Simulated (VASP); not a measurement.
# MoH3 (P-1) in VASP: single point with PBE

Aim: the single point of MoH3 with PBE.

All numbers are computed with VASP 6.6.1; they aren't measurements. Logs are shortened: lines on timing, memory, paths and dates and some standing lists are left out, and cuts for length are marked.

## (1) The cell of the first run

The typed cell holds 4 atoms: a = 2.674 Å, b = 3.617 Å, c = 4.267 Å, α = 91.53°, β = 126.15°, γ = 87.99°.

The cell was generated, and may not be a known phase.

## (2) Single point, PBE

File INCAR:

```
PREC = Accurate
ENCUT = 500
EDIFF = 1E-6
ISMEAR = 0
SIGMA = 0.15
LREAL = F
LASPH = T
NELM = 120
ALGO = Normal
ISIF = 2
LWAVE = F
LCHARG = F
GGA = PE
NBANDS = 16
GGA_COMPAT = F
```

File KPOINTS:

```
regular mesh
0
Gamma
  5 4 4
```

File POSCAR:

```
MoH3
1.0
    2.6301706031      0.2609758002     -0.4081187384
   -0.1394605776      3.5713292143      0.5526407236
   -1.9026295084     -0.7682081240      3.7407261556
H Mo
3 1
Direct
    0.5000000000      0.5000000000      0.0000000000
    0.0000000000      0.5000000000      0.0000000000
    0.0000000000      0.0000000000      0.5000000000
    0.0000000000      0.5000000000      0.5000000000
```

Potentials or basis: VASP PAW PBE potentials, release 64 (H, Mo_sv).

Command:

```sh
> cat potpaw_PBE.64/H/POTCAR potpaw_PBE.64/Mo_sv/POTCAR > POTCAR
> mpirun -np 1 vasp_std > vasp.out
```

OUTCAR:

```text
PREC = Accurate
   ENCUT = 500
   EDIFF = 1E-6
   ISMEAR = 0
   LREAL = F
   LASPH = T
   NELM = 120
   ISIF = 2
   GGA = PE

 ion  position               nearest neighbor table
   1  0.500  0.500  0.000-   4 1.72   4 1.72
   2  0.000  0.500  0.000-   4 2.13   4 2.13
   3  0.000  0.000  0.500-   4 1.81   4 1.81
   4  0.000  0.500  0.500-   1 1.72   1 1.72   3 1.81   3 1.81   2 2.13   2 2.13

  LATTYP: Found a triclinic cell.
 ALAT       =     4.4595408007
 B/A-ratio  =     0.5997051520
 C/A-ratio  =     1.1237578534
 COS(alpha) =     0.0060734203
 COS(beta)  =     0.5389787396
 COS(gamma) =     0.6350111853

  Lattice vectors:

 A1 = (  -3.3577116978,   0.2462565236,  -2.9244886788)
 A2 = (  -2.6301706031,  -0.2609758002,   0.4081187384)
 A3 = (  -0.8670016723,   4.0785615381,  -2.7799666936)

Analysis of symmetry for initial positions (statically):
=====================================================================
 Subroutine PRICEL returns:
 Original cell was already a primitive cell.

 Routine SETGRP: Setting up the symmetry group for a
 triclinic supercell.

 Subroutine GETGRP returns: Found  2 space group operations
 (whereof  2 operations were pure point group operations)
 out of a pool of  2 trial point group operations.

The static configuration has the point symmetry S_2 .

Analysis of symmetry for dynamics (positions and initial velocities):
=====================================================================
 Subroutine PRICEL returns:
 Original cell was already a primitive cell.

 Routine SETGRP: Setting up the symmetry group for a
 triclinic supercell.

 Subroutine GETGRP returns: Found  2 space group operations
 (whereof  2 operations were pure point group operations)
 out of a pool of  2 trial point group operations.

The dynamic configuration has the point symmetry S_2 .

 Subroutine INISYM returns: Found  2 space group operations
 (whereof  2 operations are pure point group operations),
 and found     1 'primitive' translations

----------------------------------------------------------------------------------------

                                     Primitive cell

  volume of cell :      33.2989

  direct lattice vectors                    reciprocal lattice vectors
     2.630170603  0.260975800 -0.408118738     0.413944700 -0.015910031  0.207275581
    -0.139460578  3.571329214  0.552640724    -0.019902119  0.272148517  0.045766607
    -1.902629508 -0.768208124  3.740726156     0.048102241 -0.041942000  0.283180461

  length of vectors
     2.674409594  3.616525042  4.266517894     0.463213245  0.276686631  0.290282846

  position of ions in fractional coordinates (direct lattice)
     0.500000000  0.500000000  1.000000000
     0.000000000  0.500000000  1.000000000
     1.000000000  1.000000000  0.500000000
     1.000000000  0.500000000  0.500000000

  ion indices of the primitive-cell ions
   primitive index   ion index
                 1           1
                 2           2
                 3           3
                 4           4

----------------------------------------------------------------------------------------

 KPOINTS: regular mesh

Automatic generation of k-mesh.
 Grid dimensions read from file:
 generate k-points for:    5    4    4

 Generating k-lattice:

  Cartesian coordinates                     Fractional coordinates (reciprocal lattice)
     0.082788940 -0.003182006  0.041455116     0.200000000  0.000000000  0.000000000
    -0.004975530  0.068037129  0.011441652     0.000000000  0.250000000 -0.000000000
     0.012025560 -0.010485500  0.070795115     0.000000000 -0.000000000  0.250000000

  Length of vectors
     0.092642649  0.069171658  0.072570711

  Shift w.r.t. Gamma in fractional coordinates (k-lattice)
     0.000000000  0.000000000  0.000000000

 Subroutine IBZKPT returns following result:
 ===========================================

 Found     42 irreducible k-points:

 Following reciprocal coordinates:
            Coordinates               Weight
  0.000000  0.000000  0.000000      1.000000
  0.200000  0.000000 -0.000000      2.000000
  0.400000  0.000000  0.000000      2.000000
 -0.000000  0.250000 -0.000000      2.000000
  0.200000  0.250000 -0.000000      2.000000
  0.400000  0.250000 -0.000000      2.000000
[... 16 lines left out ...]
  0.200000  0.500000  0.250000      2.000000
  0.400000  0.500000  0.250000      2.000000
 [... further k-points ...]
   k-points           NKPTS =     42   k-points in BZ     NKDIM =     42   number of bands    NBANDS=     16
   number of dos      NEDOS =    301   number of ions     NIONS =      4
   total plane-waves  NPLWV =  17920
   dimension x,y,z NGX =    20 NGY =   28 NGZ =   32
   dimension x,y,z NGXF=    40 NGYF=   56 NGZF=   64
   ions per type =               3   1
   NGX,Y,Z   is equivalent  to a cutoff of  12.43, 12.87, 12.47 a.u.
   NGXF,Y,Z  is equivalent  to a cutoff of  24.86, 25.74, 24.94 a.u.
 SYSTEM =  unknown system
   PREC   = accura    normal or accurate (medium, high low for compatibility)
   ISTART =      0    job   : 0-new  1-cont  2-samecut
   ICHARG =      2    charge: 1-file 2-atom 10-const
   ISPIN  =      1    spin polarized calculation?
   LNONCOLLINEAR =      F non collinear calculations
   LSORBIT =      F    spin-orbit coupling
   LASPH  =      T    aspherical Exc in radial PAW
   ENCUT  =  500.0 eV  36.75 Ry    6.06 a.u.   4.88  6.59  7.78*2*pi/ulx,y,z
   NELM   =    120;   NELMIN=  2; NELMDL= -5     # of ELM steps
   EDIFF  = 0.1E-05   stopping-criterion for ELM
   LREAL  =      F    real-space projection
   EDIFFG = 0.1E-04   stopping-criterion for IOM
   NSW    =      0    number of steps for IOM
   IBRION =     -1    ionic relax: 0-MD 1-quasi-New 2-CG
   NFREE  =      0    steps in history (QN), initial steepest desc. (CG)
   ISIF   =      2    stress and relaxation
   ISYM   =      2    0-nonsym 1-usesym 2-fastsym
   POTIM  = 0.5000    time-step for ionic-motion
   TEBEG  =    0.0;   TEEND  =   0.0 temperature during run
   PSTRESS=    0.0 pullay stress
   NELECT =      17.0000    total number of electrons
   NUPDOWN=      -1.0000    fix difference up-down
   EMIN   =  10.00;   EMAX   =-10.00  energy-range for DOS
   EFERMI =   0.00;   METHOD = LEGACY
   ISMEAR =     0;   SIGMA  =   0.15  broadening in eV -4-tet -1-fermi 0-gaus
   EFERMI_NEDOS =   21; number of points for ismear=-14 and -15
   IALGO  =     38    algorithm
   IMIX   =      4    mixing-type and parameters
     AMIX     =   0.40;   BMIX     =  1.00
     AMIX_MAG =   1.60;   BMIX_MAG =  1.00
  volume/ion in A,a.u.               =       8.32        56.18
  Fermi-wavevector in a.u.,A,eV,Ry     =   1.308422  2.472559 23.292736  1.711968
  Thomas-Fermi vector in A             =   2.439090
   LORBIT       =      0    0 simple, 1 ext, 2 COOP (PROOUT), +10 PAW based schemes
   GGA     = PE    functional components
   LHFCALC =     F    Hartree Fock is set to
   AEXX    =    0.0000 exact exchange contribution
   IVDW    =     0    specifies the selected vdW correction
   LEPSILON=     F    determine dielectric tensor
   LRPA    =     F    only Hartree local field effects (RPA)
 non-spin polarized calculation
 Gauss-broadening in eV      SIGMA  =   0.15
  energy-cutoff  :      500.00
  volume of cell :       33.30
 maximum number of plane-waves:       856
   NGX =  9   NGY = 13   NGZ = 15

 number of electron      16.9999999 magnetization

 Free energy of the ion-electron system (eV)
  ---------------------------------------------------
  ext. energy  EPLUGINS =         0.00000000
  ---------------------------------------------------
  free energy    TOTEN  =       -18.42466197 eV

  energy without entropy =      -18.40793120  energy(sigma->0) =      -18.41629658

 E-fermi :   5.0663     XC(G=0): -10.4830

 val. band max:        5.0658629743   @ k =  -0.0000   0.2500  -0.0000
 cond. band min:       5.1309219647   @ k =  -0.2000   0.2500   0.2500
 fundamental gap:      0.0650589904
 Fermi energy:         5.0663227086

 k-point     1 :       0.0000    0.0000    0.0000
  band No.  band energies     occupation
      1     -55.9824      2.00000
      2     -30.1091      2.00000
      3     -30.0610      2.00000
      4     -29.4148      2.00000
      5      -5.5315      2.00000
      6      -1.5749      2.00000
[... 8 lines left out ...]
     15      17.3965      0.00000
     16      18.8251      0.00000

 k-point     2 :       0.2000    0.0000   -0.0000
  band No.  band energies     occupation
      1     -55.9313      2.00000
      2     -30.1298      2.00000
      3     -30.0162      2.00000
      4     -29.8107      2.00000
      5      -4.1362      2.00000
      6      -1.0443      2.00000
[... 8 lines left out ...]
     15      16.8553      0.00000
     16      19.5041      0.00000

 k-point     3 :       0.4000    0.0000    0.0000
  band No.  band energies     occupation
      1     -55.8476      2.00000
      2     -30.4124      2.00000
      3     -30.1503      2.00000
      4     -29.9433      2.00000
      5      -1.7872      2.00000
      6      -0.1293      2.00000
[... 8 lines left out ...]
     15      17.5388      0.00000
     16      18.1573      0.00000

 k-point     4 :      -0.0000    0.2500   -0.0000
  band No.  band energies     occupation
      1     -55.9802      2.00000
      2     -30.1103      2.00000
      3     -30.1065      2.00000
      4     -29.4133      2.00000
      5      -5.3551      2.00000
      6      -0.6274      2.00000
[... 8 lines left out ...]
     15      18.3606      0.00000
     16      19.4176      0.00000

 k-point     5 :       0.2000    0.2500   -0.0000
  band No.  band energies     occupation
      1     -55.9291      2.00000
      2     -30.1275      2.00000
      3     -30.0627      2.00000
      4     -29.8084      2.00000
      5      -3.9714      2.00000
      6      -0.0634      2.00000
[... 8 lines left out ...]
     15      17.3311      0.00000
     16      18.7235      0.00000

 k-point     6 :       0.4000    0.2500   -0.0000
  band No.  band energies     occupation
      1     -55.8455      2.00000
      2     -30.4092      2.00000
      3     -30.1479      2.00000
      4     -29.9872      2.00000
      5      -1.6733      2.00000
      6       1.0860      2.00000
[... 8 lines left out ...]
     15      16.3556      0.00000
     16      17.2891      0.00000
[... 267 lines left out ...]
 k-point    21 :      -0.2000    0.2500    0.2500
  band No.  band energies     occupation
      1     -55.9321      2.00000
      2     -30.0691      2.00000
      3     -30.0667      2.00000
      4     -29.8135      2.00000
      5      -4.5034      2.00000
      6      -0.1789      2.00000
[... 8 lines left out ...]
     15      16.7578      0.00000
     16      19.4991      0.00000

 k-point    22 :      -0.0000    0.5000    0.2500
  band No.  band energies     occupation
      1     -55.9730      2.00000
      2     -30.2049      2.00000
      3     -30.1530      2.00000
      4     -29.4085      2.00000
      5      -4.0717      2.00000
      6       1.1485      2.00000
[... 8 lines left out ...]
     15      17.6643      0.00000
     16      20.5466      0.00000

 k-point    23 :       0.2000    0.5000    0.2500
  band No.  band energies     occupation
      1     -55.9207      2.00000
      2     -30.2450      2.00000
      3     -30.1034      2.00000
      4     -29.7995      2.00000
      5      -2.3140      2.00000
      6       2.0238      2.00000
[... 8 lines left out ...]
     15      18.1147      0.00000
     16      20.4650      0.00000

 k-point    24 :       0.4000    0.5000    0.2500
  band No.  band energies     occupation
      1     -55.8444      2.00000
      2     -30.4087      2.00000
      3     -30.1289      2.00000
      4     -30.0323      2.00000
      5      -1.4224      2.00000
      6       1.4101      2.00000
[... 8 lines left out ...]
     15      16.5656      0.00000
     16      17.7666      0.00000

 [... further k-points ...]

------------------------ aborting loop because EDIFF is reached ----------------------------------------

  FORCE on cell =-STRESS in cart. coord.  units (eV):
  Direction    XX          YY          ZZ          XY          YZ          ZX
  --------------------------------------------------------------------------------------
  -------------------------------------------------------------------------------------
  Total       -0.1487943     -0.0993466      0.0981617     -0.0157721      0.0031200      0.0211324
  in kB       -7.1592403     -4.7800640      4.7230509     -0.7588756      0.1501186      1.0167880
  external PRESSURE =      -2.4054178 kB  Pullay stress =       0.0000000 kB

 VOLUME and BASIS-vectors are now :
 -----------------------------------------------------------------------------
  energy-cutoff  :      500.00
  volume of cell :       33.30
      direct lattice vectors                 reciprocal lattice vectors
     2.630170603  0.260975800 -0.408118738     0.413944700 -0.015910031  0.207275581
    -0.139460578  3.571329214  0.552640724    -0.019902119  0.272148517  0.045766607
    -1.902629508 -0.768208124  3.740726156     0.048102241 -0.041942000  0.283180461

 POSITION                                       TOTAL-FORCE (eV/Angst)
 -----------------------------------------------------------------------------------
      1.24536      1.91615      0.07226         0.000000     -0.000000      0.000000
     -0.06973      1.78566      0.27632         0.000000     -0.000000      0.000000
     -0.95131     -0.38410      1.87036         0.000000     -0.000000      0.000000
     -1.02105      1.40156      2.14668         0.000000      0.000000     -0.000000
 -----------------------------------------------------------------------------------
    total drift:                               -0.000000      0.000000      0.000000

  FREE ENERGIE OF THE ION-ELECTRON SYSTEM (eV)
  ---------------------------------------------------
  free  energy   TOTEN  =       -18.4246619702 eV

  energy  without entropy=      -18.4079311993  energy(sigma->0) =      -18.41629658
```

Wall time 14 s (1 thread of Intel Xeon 8481C, shared host); peak memory 0.16 GiB.

What came out:

| Item | Value |
| --- | --- |
| Free energy | -18.4247 eV |
| Pressure | -0.2 GPa |
| Band gap on the k mesh | zero (an odd number of electrons rules out a gap without spin polarisation) |

Caveat: the k points lie up to 0.48 Å⁻¹ apart, too coarse for converged energies and pressures of a metal; an odd number of electrons without spin polarisation forces a metal; a magnetic or distorted state may lie lower.

The gap in the log of VASP goes by the Fermi energy; the results here count the filled bands.